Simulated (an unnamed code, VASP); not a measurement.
Si2S: VASP beside the unnamed code

```
S Si
1.0
     0.00000    3.00470    3.00470
     3.00470    0.00000    3.00470
     3.00470    3.00470    0.00000
S Si
1 2
Direct
  0.00000 0.00000 0.00000
  0.25000 0.25000 0.25000
  0.75000 0.75000 0.75000
```

Alike in both runs: task single point; functional r2SCAN; k mesh 10 × 10 × 10; no spin polarisation.

```csv
,VASP,unnamed code
version,VASP 6.6.1,unnamed code
potentials or method,"VASP PAW PBE potentials, release 64 (S, Si)",PAW plane waves
plane-wave cutoff (eV),550,500
occupations,"fermi-dirac, width 0.1 eV",fermi-dirac
valence electrons in the cell,14,14
```

|  | VASP | unnamed code | unnamed code less VASP |
| --- | --- | --- | --- |
| pressure (GPa) | -1.8 | -1.9 | -0.03 |

VASP's potentials were made for PBE, not for r2SCAN.
